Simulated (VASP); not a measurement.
# Li (Pm-3m) in VASP: relaxation of cell and atoms with r2SCAN

Aim: the relaxation of cell and atoms of Li with r2SCAN.

Program: VASP 6.6.1. These are calculated values, not measurements. Logs are shortened: lines on timing, memory, paths and dates and some standing lists are left out, and cuts for length are marked.

**1. The cell of the first run**

Symmetry: Pm-3m, No. 221, cubic system. Conventional cell: a = 2.880 Å, b = 2.880 Å, c = 2.880 Å, α = 90.00°, β = 90.00°, γ = 90.00°. Within 3.8 Å of Li (site symmetry m-3m) lie 6 Li at 2.88 Å.

This isn't the form of Li at room conditions, which is bcc.

**2. Relaxation of cell and atoms, r2SCAN**

POSCAR reads:

```
Li
1.0
    2.8800000000      0.0000000000      0.0000000000
    0.0000000000      2.8800000000      0.0000000000
    0.0000000000      0.0000000000      2.8800000000
Li
1
Direct
    0.0000000000      0.0000000000      0.0000000000
```

INCAR.step1 reads:

```
SYSTEM = Li
PREC = Accurate ; ENCUT = 830
ISMEAR = -1 ; SIGMA = 0.1
LREAL = .False. ; LASPH = .True.
NELM = 120 ; GGA = PE
ALGO = Normal ; EDIFF = 1E-5
LWAVE = .True. ; LCHARG = .False.
GGA_COMPAT = .False. ; IBRION = 2
ISIF = 3 ; EDIFFG = -0.005
NELMIN = 4 ; NSW = 100
```

INCAR.step2 reads:

```
SYSTEM = Li
PREC = Accurate ; ENCUT = 830
EDIFF = 1E-7 ; ISMEAR = -1
SIGMA = 0.1 ; LREAL = .False.
LASPH = .True. ; NELM = 120
ALGO = Normal ; ISIF = 3
LWAVE = .False. ; LCHARG = .False.
METAGGA = R2SCAN ; LMIXTAU = .True.
IBRION = 2 ; NSW = 80
EDIFFG = -0.03 ; ISTART = 1
GGA_COMPAT = .False. ; NELMIN = 4
```

KPOINTS reads:

```
regular mesh
0
Gamma
  7 7 7
  0 0 0
```

Potentials or basis: VASP PAW PBE potentials, release 64 (Li_sv).

Command:

```bash
cat potpaw_PBE.64/Li_sv/POTCAR > POTCAR
cp INCAR.step1 INCAR
mpirun -np 1 vasp_std > vasp.out
cp INCAR.step2 INCAR
mpirun -np 1 vasp_std > vasp.out
```

OUTCAR:

```text
SYSTEM = Li
   PREC = Accurate
   ENCUT = 830
   EDIFF = 1E-7
   ISMEAR = -1
   LREAL = .False.
   LASPH = .True.
   NELM = 120
   ISIF = 3
   METAGGA = R2SCAN
   IBRION = 2
   NSW = 80
   EDIFFG = -0.03
   ISTART = 1
   NELMIN = 4

 ion  position               nearest neighbor table
   1  0.000  0.000  0.000-

  LATTYP: Found a simple cubic cell.
 ALAT       =     2.8800000000

  Lattice vectors:

 A1 = (   2.8800000000,   0.0000000000,   0.0000000000)
 A2 = (   0.0000000000,   2.8800000000,   0.0000000000)
 A3 = (   0.0000000000,   0.0000000000,   2.8800000000)

Analysis of symmetry for initial positions (statically):
=====================================================================
 Subroutine PRICEL returns:
 Original cell was already a primitive cell.

 Routine SETGRP: Setting up the symmetry group for a
 simple cubic supercell.

 Subroutine GETGRP returns: Found 48 space group operations
 (whereof 48 operations were pure point group operations)
 out of a pool of 48 trial point group operations.

The static configuration has the point symmetry O_h .

Analysis of symmetry for dynamics (positions and initial velocities):
=====================================================================
 Subroutine PRICEL returns:
 Original cell was already a primitive cell.

 Routine SETGRP: Setting up the symmetry group for a
 simple cubic supercell.

 Subroutine GETGRP returns: Found 48 space group operations
 (whereof 48 operations were pure point group operations)
 out of a pool of 48 trial point group operations.

The dynamic configuration has the point symmetry O_h .

 Subroutine INISYM returns: Found 48 space group operations
 (whereof 48 operations are pure point group operations),
 and found     1 'primitive' translations

----------------------------------------------------------------------------------------

                                     Primitive cell

  volume of cell :      23.8879

  direct lattice vectors                    reciprocal lattice vectors
     2.880000000  0.000000000  0.000000000     0.347222222  0.000000000  0.000000000
     0.000000000  2.880000000  0.000000000     0.000000000  0.347222222  0.000000000
     0.000000000  0.000000000  2.880000000     0.000000000  0.000000000  0.347222222

  length of vectors
     2.880000000  2.880000000  2.880000000     0.347222222  0.347222222  0.347222222

  position of ions in fractional coordinates (direct lattice)
     0.000000000  0.000000000  0.000000000

  ion indices of the primitive-cell ions
   primitive index   ion index
                 1           1

----------------------------------------------------------------------------------------

 KPOINTS: regular mesh

Automatic generation of k-mesh.
 Grid dimensions read from file:
 generate k-points for:    7    7    7

 Generating k-lattice:

  Cartesian coordinates                     Fractional coordinates (reciprocal lattice)
     0.049603175  0.000000000  0.000000000     0.142857143  0.000000000  0.000000000
     0.000000000  0.049603175  0.000000000     0.000000000  0.142857143  0.000000000
     0.000000000  0.000000000  0.049603175     0.000000000  0.000000000  0.142857143

  Length of vectors
     0.049603175  0.049603175  0.049603175

  Shift w.r.t. Gamma in fractional coordinates (k-lattice)
     0.000000000  0.000000000  0.000000000

 Subroutine IBZKPT returns following result:
 ===========================================

 Found     20 irreducible k-points:

 Following reciprocal coordinates:
            Coordinates               Weight
  0.000000  0.000000  0.000000      1.000000
  0.142857  0.000000  0.000000      6.000000
  0.285714  0.000000  0.000000      6.000000
  0.428571  0.000000  0.000000      6.000000
  0.142857  0.142857  0.000000     12.000000
  0.285714  0.142857  0.000000     24.000000
[... 12 lines left out ...]
  0.428571  0.428571  0.285714     24.000000
  0.428571  0.428571  0.428571      8.000000
   k-points           NKPTS =     20   k-points in BZ     NKDIM =     20   number of bands    NBANDS=      5
   number of dos      NEDOS =    301   number of ions     NIONS =      1
   total plane-waves  NPLWV =  21952
   dimension x,y,z NGX =    28 NGY =   28 NGZ =   28
   dimension x,y,z NGXF=    56 NGYF=   56 NGZF=   56
   ions per type =               1
   NGX,Y,Z   is equivalent  to a cutoff of  16.16, 16.16, 16.16 a.u.
   NGXF,Y,Z  is equivalent  to a cutoff of  32.33, 32.33, 32.33 a.u.
 SYSTEM =  Li
   PREC   = accura    normal or accurate (medium, high low for compatibility)
   ISTART =      1    job   : 0-new  1-cont  2-samecut
   ICHARG =      0    charge: 1-file 2-atom 10-const
   ISPIN  =      1    spin polarized calculation?
   LNONCOLLINEAR =      F non collinear calculations
   LSORBIT =      F    spin-orbit coupling
   LASPH  =      T    aspherical Exc in radial PAW
   ENCUT  =  830.0 eV  61.00 Ry    7.81 a.u.   6.77  6.77  6.77*2*pi/ulx,y,z
   NELM   =    120;   NELMIN=  4; NELMDL=  0     # of ELM steps
   EDIFF  = 0.1E-06   stopping-criterion for ELM
   LREAL  =      F    real-space projection
   EDIFFG = -.3E-01   stopping-criterion for IOM
   NSW    =     80    number of steps for IOM
   IBRION =      2    ionic relax: 0-MD 1-quasi-New 2-CG
   NFREE  =      1    steps in history (QN), initial steepest desc. (CG)
   ISIF   =      3    stress and relaxation
   ISYM   =      2    0-nonsym 1-usesym 2-fastsym
   POTIM  = 0.5000    time-step for ionic-motion
   TEBEG  =    0.0;   TEEND  =   0.0 temperature during run
   PSTRESS=    0.0 pullay stress
   NELECT =       3.0000    total number of electrons
   NUPDOWN=      -1.0000    fix difference up-down
   EMIN   =  10.00;   EMAX   =-10.00  energy-range for DOS
   EFERMI =   0.00;   METHOD = LEGACY
   ISMEAR =    -1;   SIGMA  =   0.10  broadening in eV -4-tet -1-fermi 0-gaus
   EFERMI_NEDOS =   21; number of points for ismear=-14 and -15
   IALGO  =     38    algorithm
   IMIX   =      4    mixing-type and parameters
     AMIX     =   0.40;   BMIX     =  1.00
     AMIX_MAG =   1.60;   BMIX_MAG =  1.00
  volume/ion in A,a.u.               =      23.89       161.20
  Fermi-wavevector in a.u.,A,eV,Ry     =   0.819828  1.549250  9.144720  0.672118
  Thomas-Fermi vector in A             =   1.930702
   LORBIT       =      0    0 simple, 1 ext, 2 COOP (PROOUT), +10 PAW based schemes
   METAGGA = R2SCAN    functional components
   LHFCALC =     F    Hartree Fock is set to
   AEXX    =    0.0000 exact exchange contribution
   IVDW    =     0    specifies the selected vdW correction
   LEPSILON=     F    determine dielectric tensor
   LRPA    =     F    only Hartree local field effects (RPA)
 conjugate gradient relaxation of ions
 non-spin polarized calculation
  energy-cutoff  :      830.00
  volume of cell :       23.89
 maximum number of plane-waves:      1313
 NGX is ok and might be reduce to    28

--------------------------------------- Ionic step        1  -------------------------------------------

 number of electron       2.9999995 magnetization

 Free energy of the ion-electron system (eV)
  ---------------------------------------------------
  ext. energy  EPLUGINS =         0.00000000
  ---------------------------------------------------
  free energy    TOTEN  =        -2.26973941 eV

  energy without entropy =       -2.26420701  energy(sigma->0) =       -2.26697321

------------------------ aborting loop because EDIFF is reached ----------------------------------------

  FORCE on cell =-STRESS in cart. coord.  units (eV):
  Direction    XX          YY          ZZ          XY          YZ          ZX
  --------------------------------------------------------------------------------------
  -------------------------------------------------------------------------------------
  Total       -0.1986782     -0.1986782     -0.1986782      0.0000000      0.0000000     -0.0000000
  in kB      -13.3254924    -13.3254924    -13.3254924      0.0000000      0.0000000     -0.0000000
  external PRESSURE =     -13.3254924 kB  Pullay stress =       0.0000000 kB

 VOLUME and BASIS-vectors are now :
 -----------------------------------------------------------------------------
  energy-cutoff  :      830.00
  volume of cell :       23.89
      direct lattice vectors                 reciprocal lattice vectors
     2.880000000  0.000000000  0.000000000     0.347222222  0.000000000  0.000000000
     0.000000000  2.880000000  0.000000000     0.000000000  0.347222222  0.000000000
     0.000000000  0.000000000  2.880000000     0.000000000  0.000000000  0.347222222

 POSITION                                       TOTAL-FORCE (eV/Angst)
 -----------------------------------------------------------------------------------
      0.00000      0.00000      0.00000         0.000000      0.000000      0.000000
 -----------------------------------------------------------------------------------
    total drift:                               -0.000000     -0.000000     -0.000000

  FREE ENERGIE OF THE ION-ELECTRON SYSTEM (eV)
  ---------------------------------------------------
  free  energy   TOTEN  =        -2.2697394085 eV

  energy  without entropy=       -2.2642070132  energy(sigma->0) =       -2.26697321
[... 50 lines left out ...]
 VOLUME and BASIS-vectors are now :
 -----------------------------------------------------------------------------
  energy-cutoff  :      830.00
  volume of cell :       22.26
      direct lattice vectors                 reciprocal lattice vectors
     2.813209090 -0.000000000 -0.000000000     0.355465935 -0.000000000 -0.000000000
     0.000000000  2.813209090 -0.000000000     0.000000000  0.355465935 -0.000000000
     0.000000000  0.000000000  2.813209090     0.000000000  0.000000000  0.355465935

 POSITION                                       TOTAL-FORCE (eV/Angst)
 -----------------------------------------------------------------------------------
      0.00000      0.00000      0.00000        -0.000000     -0.000000      0.000000
 -----------------------------------------------------------------------------------
    total drift:                               -0.000000     -0.000000     -0.000000

  FREE ENERGIE OF THE ION-ELECTRON SYSTEM (eV)
  ---------------------------------------------------
  free  energy   TOTEN  =        -2.2802223943 eV

  energy  without entropy=       -2.2754247120  energy(sigma->0) =       -2.27782355

--------------------------------------- Ionic step        4  -------------------------------------------

 number of electron       3.0000001 magnetization

 Free energy of the ion-electron system (eV)
  ---------------------------------------------------
  ext. energy  EPLUGINS =         0.00000000
  ---------------------------------------------------
  free energy    TOTEN  =        -2.28317570 eV

  energy without entropy =       -2.27912859  energy(sigma->0) =       -2.28115214

 E-fermi :   0.6437     XC(G=0):  -7.4118

 val. band max:        0.2541092338   @ k =   0.4286   0.1429   0.1429
 cond. band min:       0.9256164178   @ k =   0.2857   0.2857   0.2857
 fundamental gap:      0.6715071840
 Fermi energy:         0.6436709677

 k-point     1 :       0.0000    0.0000    0.0000
  band No.  band energies     occupation
      1     -47.7919      2.00000
      2      -3.1970      2.00000
      3      13.7343      0.00000
      4      13.7343      0.00000
      5      13.7343      0.00000

 k-point     2 :       0.1429    0.0000    0.0000
  band No.  band energies     occupation
      1     -47.7878      2.00000
      2      -2.8681      2.00000
      3       9.9652      0.00000
      4      14.1266      0.00000
      5      14.1266      0.00000

 k-point     3 :       0.2857    0.0000    0.0000
  band No.  band energies     occupation
      1     -47.7787      2.00000
      2      -1.9081      2.00000
      3       6.1340      0.00000
      4      15.2534      0.00000
      5      15.2534      0.00000

 k-point     4 :       0.4286    0.0000    0.0000
  band No.  band energies     occupation
      1     -47.7713      2.00000
      2      -0.5450      1.99999
      3       3.3250      0.00000
      4      16.7512      0.00000
      5      16.7512      0.00000
[... 139 lines left out ...]
 VOLUME and BASIS-vectors are now :
 -----------------------------------------------------------------------------
  energy-cutoff  :      830.00
  volume of cell :       20.45
      direct lattice vectors                 reciprocal lattice vectors
     2.734835501 -0.000000000 -0.000000000     0.365652705 -0.000000000 -0.000000000
     0.000000000  2.734835501 -0.000000000     0.000000000  0.365652705 -0.000000000
     0.000000000  0.000000000  2.734835501     0.000000000  0.000000000  0.365652705

 POSITION                                       TOTAL-FORCE (eV/Angst)
 -----------------------------------------------------------------------------------
      0.00000      0.00000      0.00000        -0.000000     -0.000000     -0.000000
 -----------------------------------------------------------------------------------
    total drift:                               -0.000000     -0.000000     -0.000000

  FREE ENERGIE OF THE ION-ELECTRON SYSTEM (eV)
  ---------------------------------------------------
  free  energy   TOTEN  =        -2.2831756985 eV

  energy  without entropy=       -2.2791285910  energy(sigma->0) =       -2.28115214

 reached required accuracy - stopping structural energy minimisation
```

Run time: 98 s. Hardware: 1 thread of Intel Xeon 8481C, shared host; peak memory 0.15 GiB.

What came out:

* Free energy: -2.2832 eV
* Relaxed volume: 20.45 Å³/atom
* Relaxed cell: a = 2.735 Å, b = 2.735 Å, c = 2.735 Å, α = 90.00°, β = 90.00°, γ = 90.00°
* Space group after relaxing (to 0.1 Å): Pm-3m (No. 221)
* Energy gained by relaxing: 13.4 meV/atom
* Ionic steps: 4
* Pressure after relaxing: -0.1 GPa
* Band gap on the k mesh: zero (an odd number of electrons rules out a gap without spin polarisation)

The path:
```tsv
step	energy change (eV)	largest force (eV/Å)	pressure (GPa)	volume (Å³)
1	0.0000	0.0000	-1.33	23.89
2	-0.0050	0.0000	-0.98	23.21
3	-0.0105	0.0000	-0.91	22.26
4	-0.0134	0.0000	-0.07	20.45
```

Final structure:
```yaml
crystal:
  lattice:
    - [2.73484, 0.00000, 0.00000]
    - [0.00000, 2.73484, 0.00000]
    - [0.00000, 0.00000, 2.73484]
  atoms:
    - { symbol: Li, position: [0.00000, 0.00000, 0.00000] }
```

Levels at points of the mesh, in eV from the Fermi level:
```
           k point  band 1  band 2  band 3  band 4  band 5
(0.00, 0.00, 0.00)  -48.44   -3.84   13.09   13.09   13.09
```

Caveat: the PAW data sets were made with another functional, which shifts forces and pressure a little.

The gap in the log of VASP goes by the Fermi energy; the results here count the filled bands.